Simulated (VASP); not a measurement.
PtSO, a slab with vacuum:

```
CELL_PARAMETERS angstrom
3.34291 0.00000 0.00000
-1.67146 2.89505 0.00000
0.00000 0.00000 29.10783
ATOMIC_POSITIONS crystal
Pt 0.00000 0.00000 0.31190
O 0.33333 0.66667 0.34504
S 0.66667 0.33333 0.27064
```

Base run:

- Program: VASP 6.6.1
- Functional: PBE
- Potentials or basis: VASP PAW PBE potentials, release 64 (Pt, O, S)
- Cutoff: 520 eV
- k mesh: 9 × 9 × 1
- Occupations: gaussian, width 0.01 eV
- Spin: no spin polarisation

Its results: band gap on the k mesh 1.28 eV (least direct gap 1.63 eV); largest force 0.308 eV/Å.

Q: The run is repeated on the same cell with these changes: functional from PBE to r2SCAN. What comes out?

A: Band gap on the k mesh 1.49 eV (least direct gap 1.88 eV); largest force 0.063 eV/Å.

Caveats: spin-orbit coupling is left out, which moves the levels of the heavy elements; the PAW data sets were made with another functional, which shifts forces and pressure a little (at least some runs).

A k mesh can miss the band edges.

Wall time of the runs with 3 atoms in the input: PBE single point, 75 s; r2SCAN single point, 3.6 min. They ran on one MPI rank of AMD EPYC 9R45 (Zen 5). The times give a sense of scale, and aren't a controlled comparison. The hosts were shared with other jobs, which can slow a run.
